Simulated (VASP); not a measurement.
# BP in VASP: single point with PBEsol+D4

Aim: the single point of BP with PBEsol+D4.

Program: VASP 6.6.1. These are calculated values, not measurements. Logs are shortened: lines on timing, memory, paths and dates and some standing lists are left out, and cuts for length are marked.

**1. The cell of the first run**

The cell holds a slab with vacuum, 2 atoms: a = 3.193 Å, b = 3.193 Å, c = 21.400 Å, α = 90.00°, β = 90.00°, γ = 120.00°.

**2. Single point, PBEsol+D4**

Contents of INCAR:

```
PREC = Accurate
ENCUT = 420
EDIFF = 1E-6
ISMEAR = 0
SIGMA = 0.04
LREAL = False
LASPH = True
NELM = 120
ALGO = Normal
ISIF = 2
LWAVE = False
LCHARG = False
LDIPOL = True
IDIPOL = 3
DIPOL = 0.5 0.5 0.650
GGA = PS
IVDW = 13
NBANDS = 11
GGA_COMPAT = False
NELMDL = -8
```

Contents of KPOINTS:

```
Automatic mesh
0
Gamma
  12 12 1
```

Contents of POSCAR:

```
BP
1.0
    3.1925110477      0.0000000000      0.0000000000
   -1.5962555238      2.7647956692      0.0000000000
    0.0000000000      0.0000000000     21.4000000000
B P
1 1
Direct
    0.3333333333      0.6666666667      0.6508383655
    0.0000000000      0.0000000000      0.6497982361
```

Potentials or basis: VASP PAW PBE potentials, release 64 (B, P).

Launch:

```sh
> cat potpaw_PBE.64/B/POTCAR potpaw_PBE.64/P/POTCAR > POTCAR
> mpirun -np 1 vasp_std > vasp.out
```

OUTCAR:

```text
PREC = Accurate
   ENCUT = 420
   EDIFF = 1E-6
   ISMEAR = 0
   LREAL = False
   LASPH = True
   NELM = 120
   ISIF = 2
   GGA = PS
   IVDW = 13
   NELMDL = -8

 ion  position               nearest neighbor table
   1  0.333  0.667  0.651-   2 1.84   2 1.84   2 1.84
   2  0.000  0.000  0.650-   1 1.84   1 1.84   1 1.84

  LATTYP: Found a hexagonal cell.
 ALAT       =     3.1925110477
 C/A-ratio  =     6.7031874535

  Lattice vectors:

 A1 = (   3.1925110477,   0.0000000000,   0.0000000000)
 A2 = (  -1.5962555238,   2.7647956692,   0.0000000000)
 A3 = (   0.0000000000,   0.0000000000,  21.4000000000)

Analysis of symmetry for initial positions (statically):
=====================================================================
 Subroutine PRICEL returns:
 Original cell was already a primitive cell.

 Routine SETGRP: Setting up the symmetry group for a
 hexagonal supercell.

 Subroutine GETGRP returns: Found  6 space group operations
 (whereof  6 operations were pure point group operations)
 out of a pool of 24 trial point group operations.

The static configuration has the point symmetry C_3v.

Analysis of symmetry for dynamics (positions and initial velocities):
=====================================================================
 Subroutine PRICEL returns:
 Original cell was already a primitive cell.

 Routine SETGRP: Setting up the symmetry group for a
 hexagonal supercell.

 Subroutine GETGRP returns: Found  6 space group operations
 (whereof  6 operations were pure point group operations)
 out of a pool of 24 trial point group operations.

The dynamic configuration has the point symmetry C_3v.

 Subroutine INISYM returns: Found  6 space group operations
 (whereof  6 operations are pure point group operations),
 and found     1 'primitive' translations

----------------------------------------------------------------------------------------

                                     Primitive cell

  volume of cell :     188.8901

  direct lattice vectors                    reciprocal lattice vectors
     3.192511048  0.000000000  0.000000000     0.313233059  0.180845191  0.000000000
    -1.596255524  2.764795669  0.000000000     0.000000000  0.361690381  0.000000000
     0.000000000  0.000000000 21.400000000     0.000000000  0.000000000  0.046728972

  length of vectors
     3.192511048  3.192511048 21.400000000     0.361690381  0.361690381  0.046728972

  position of ions in fractional coordinates (direct lattice)
     0.333333333  0.666666667  0.650838366
     0.000000000  0.000000000  0.649798236

  ion indices of the primitive-cell ions
   primitive index   ion index
                 1           1
                 2           2

----------------------------------------------------------------------------------------

 KPOINTS: Automatic mesh

Automatic generation of k-mesh.
 Grid dimensions read from file:
 generate k-points for:   12   12    1

 Generating k-lattice:

  Cartesian coordinates                     Fractional coordinates (reciprocal lattice)
     0.026102755  0.015070433  0.000000000     0.083333333  0.000000000  0.000000000
     0.000000000  0.030140865  0.000000000     0.000000000  0.083333333  0.000000000
     0.000000000  0.000000000  0.046728972     0.000000000  0.000000000  1.000000000

  Length of vectors
     0.030140865  0.030140865  0.046728972

  Shift w.r.t. Gamma in fractional coordinates (k-lattice)
     0.000000000  0.000000000  0.000000000

 Subroutine IBZKPT returns following result:
 ===========================================

 Found     19 irreducible k-points:

 Following reciprocal coordinates:
            Coordinates               Weight
  0.000000  0.000000  0.000000      1.000000
  0.083333  0.000000  0.000000      6.000000
  0.166667  0.000000  0.000000      6.000000
  0.250000  0.000000  0.000000      6.000000
  0.333333  0.000000  0.000000      6.000000
  0.416667  0.000000  0.000000      6.000000
[... 11 lines left out ...]
  0.333333  0.250000  0.000000     12.000000
  0.333333  0.333333  0.000000      2.000000
   k-points           NKPTS =     19   k-points in BZ     NKDIM =     19   number of bands    NBANDS=     11
   number of dos      NEDOS =    301   number of ions     NIONS =      2
   total plane-waves  NPLWV =  82944
   dimension x,y,z NGX =    24 NGY =   24 NGZ =  144
   dimension x,y,z NGXF=    48 NGYF=   48 NGZF=  288
   ions per type =               1   1
   NGX,Y,Z   is equivalent  to a cutoff of  12.50, 12.50, 11.19 a.u.
   NGXF,Y,Z  is equivalent  to a cutoff of  25.00, 25.00, 22.37 a.u.
 SYSTEM =  unknown system
   PREC   = accura    normal or accurate (medium, high low for compatibility)
   ISTART =      0    job   : 0-new  1-cont  2-samecut
   ICHARG =      2    charge: 1-file 2-atom 10-const
   ISPIN  =      1    spin polarized calculation?
   LNONCOLLINEAR =      F non collinear calculations
   LSORBIT =      F    spin-orbit coupling
   LASPH  =      T    aspherical Exc in radial PAW
   ENCUT  =  420.0 eV  30.87 Ry    5.56 a.u.   5.33  5.33 35.76*2*pi/ulx,y,z
   NELM   =    120;   NELMIN=  2; NELMDL= -8     # of ELM steps
   EDIFF  = 0.1E-05   stopping-criterion for ELM
   LREAL  =      F    real-space projection
   EDIFFG = 0.1E-04   stopping-criterion for IOM
   NSW    =      0    number of steps for IOM
   IBRION =     -1    ionic relax: 0-MD 1-quasi-New 2-CG
   NFREE  =      0    steps in history (QN), initial steepest desc. (CG)
   ISIF   =      2    stress and relaxation
   ISYM   =      2    0-nonsym 1-usesym 2-fastsym
   POTIM  = 0.5000    time-step for ionic-motion
   TEBEG  =    0.0;   TEEND  =   0.0 temperature during run
   PSTRESS=    0.0 pullay stress
   NELECT =       8.0000    total number of electrons
   NUPDOWN=      -1.0000    fix difference up-down
   EMIN   =  10.00;   EMAX   =-10.00  energy-range for DOS
   EFERMI =   0.00;   METHOD = LEGACY
   ISMEAR =     0;   SIGMA  =   0.04  broadening in eV -4-tet -1-fermi 0-gaus
   EFERMI_NEDOS =   21; number of points for ismear=-14 and -15
   IALGO  =     38    algorithm
   IMIX   =      4    mixing-type and parameters
     AMIX     =   0.40;   BMIX     =  1.00
     AMIX_MAG =   1.60;   BMIX_MAG =  1.00
  volume/ion in A,a.u.               =      94.45       637.35
  Fermi-wavevector in a.u.,A,eV,Ry     =   0.570648  1.078369  4.430592  0.325639
  Thomas-Fermi vector in A             =   1.610787
   LORBIT       =      0    0 simple, 1 ext, 2 COOP (PROOUT), +10 PAW based schemes
   GGA     = PS    functional components
   LHFCALC =     F    Hartree Fock is set to
   AEXX    =    0.0000 exact exchange contribution
   IVDW    =    13    specifies the selected vdW correction
   LEPSILON=     F    determine dielectric tensor
   LRPA    =     F    only Hartree local field effects (RPA)
 non-spin polarized calculation
 Gauss-broadening in eV      SIGMA  =   0.04
  energy-cutoff  :      420.00
  volume of cell :      188.89
 maximum number of plane-waves:      3731
 NGX is ok and might be reduce to    24
   NGX = 11   NGY = 11   NGZ = 71

 dipolmoment           0.000000      0.000000     -0.000000 electrons x Angstroem

 number of electron       8.0000001 magnetization

 dipolmoment           0.000000      0.000000      0.000592 electrons x Angstroem

 Free energy of the ion-electron system (eV)
  ---------------------------------------------------
  ext. energy  EPLUGINS =         0.00000000
  ---------------------------------------------------
  free energy    TOTEN  =       -12.70984843 eV

  energy without entropy =      -12.70984843  energy(sigma->0) =      -12.70984843

 E-fermi :  -3.4369     XC(G=0):  -2.0215

 val. band max:       -3.6372749020   @ k =   0.3333   0.3333   0.0000
 cond. band min:      -2.7740297508   @ k =   0.3333   0.3333   0.0000
 fundamental gap:      0.8632451513
 Fermi energy:        -3.4369121731

 k-point     1 :       0.0000    0.0000    0.0000
  band No.  band energies     occupation
      1     -17.4027      2.00000
      2      -7.8852      2.00000
      3      -5.2425      2.00000
      4      -5.2425      2.00000
      5       0.1775      0.00000
      6       1.0565      0.00000
      7       1.0565      0.00000
      8       1.3548      0.00000
      9       1.5628      0.00000
     10       2.2084      0.00000
     11       2.4544      0.00000

 k-point     2 :       0.0833    0.0000    0.0000
  band No.  band energies     occupation
      1     -17.2955      2.00000
      2      -7.7686      2.00000
      3      -5.7824      2.00000
      4      -5.4535      2.00000
      5       0.2942      0.00000
      6       0.8768      0.00000
      7       1.4886      0.00000
      8       1.4971      0.00000
      9       1.7044      0.00000
     10       2.5861      0.00000
     11       2.6230      0.00000

 k-point     3 :       0.1667    0.0000    0.0000
  band No.  band energies     occupation
      1     -16.9765      2.00000
      2      -7.4216      2.00000
      3      -7.0576      2.00000
      4      -5.9389      2.00000
      5       0.3549      0.00000
      6       0.7816      0.00000
      7       1.8874      0.00000
      8       2.1151      0.00000
      9       2.6661      0.00000
     10       2.9729      0.00000
     11       3.1621      0.00000
[... 197 lines left out ...]
 k-point    18 :       0.3333    0.2500    0.0000
  band No.  band energies     occupation
      1     -14.1572      2.00000
      2     -11.4830      2.00000
      3      -9.5562      2.00000
      4      -4.1524      2.00000
      5      -2.3029      0.00000
      6       2.9024      0.00000
      7       3.0372      0.00000
      8       4.4638      0.00000
      9       5.5750      0.00000
     10       6.4486      0.00000
     11       6.6063      0.00000

 k-point    19 :       0.3333    0.3333    0.0000
  band No.  band energies     occupation
      1     -13.8931      2.00000
      2     -11.5407      2.00000
      3     -10.0105      2.00000
      4      -3.6373      2.00000
      5      -2.7740      0.00000
      6       2.6603      0.00000
      7       3.7633      0.00000
      8       4.8499      0.00000
      9       6.0997      0.00000
     10       7.1539      0.00000
     11       7.2618      0.00000

------------------------ aborting loop because EDIFF is reached ----------------------------------------

 vacuum level on the upper side and lower side of the slab       (xc-potential included)        -0.082        -0.089

  DFT-D4 for vdW energy calculation

  Edisp (eV):   -0.13971

  FORCE on cell =-STRESS in cart. coord.  units (eV):
  Direction    XX          YY          ZZ          XY          YZ          ZX
  --------------------------------------------------------------------------------------
  -------------------------------------------------------------------------------------
  Total       0.11915     0.11915    -0.00598     0.00000     0.00000     0.00000
  in kB       1.01067     1.01067    -0.05076     0.00000     0.00000     0.00000
  external pressure =        0.66 kB  Pullay stress =        0.00 kB

 VOLUME and BASIS-vectors are now :
 -----------------------------------------------------------------------------
  energy-cutoff  :      420.00
  volume of cell :      188.89
      direct lattice vectors                 reciprocal lattice vectors
     3.192511048  0.000000000  0.000000000     0.313233059  0.180845191  0.000000000
    -1.596255524  2.764795669  0.000000000     0.000000000  0.361690381  0.000000000
     0.000000000  0.000000000 21.400000000     0.000000000  0.000000000  0.046728972

 POSITION                                       TOTAL-FORCE (eV/Angst)
 -----------------------------------------------------------------------------------
     -0.00000      1.84320     13.92794        -0.000000      0.000000     -0.058607
      0.00000      0.00000     13.90568         0.000000      0.000000      0.058607
 -----------------------------------------------------------------------------------
    total drift:                                0.000000     -0.000000     -0.000103

  FREE ENERGIE OF THE ION-ELECTRON SYSTEM (eV)
  ---------------------------------------------------
  free  energy   TOTEN  =       -12.8495620707 eV

  energy  without entropy=      -12.8495620707  energy(sigma->0) =      -12.84956207

 vacuum level on the upper side and lower side of the slab         1.392         1.381
```

Run time: 30 s. Hardware: 1 thread of Intel Xeon 8481C, shared host; peak memory 0.27 GiB.

What came out:

```yaml
Free_energy: -12.8496 eV
Largest_force: 0.059 eV/Å
Band_gap_on_the_k_mesh: 0.86 eV
Dispersion_energy_per_atom: -0.070 eV
```

Forces on the atoms (eV/Å):
```
B    0.000  0.000 -0.059
P    0.000  0.000  0.059
```

Caveat: the PAW data sets were made with another functional, which shifts forces and pressure a little.
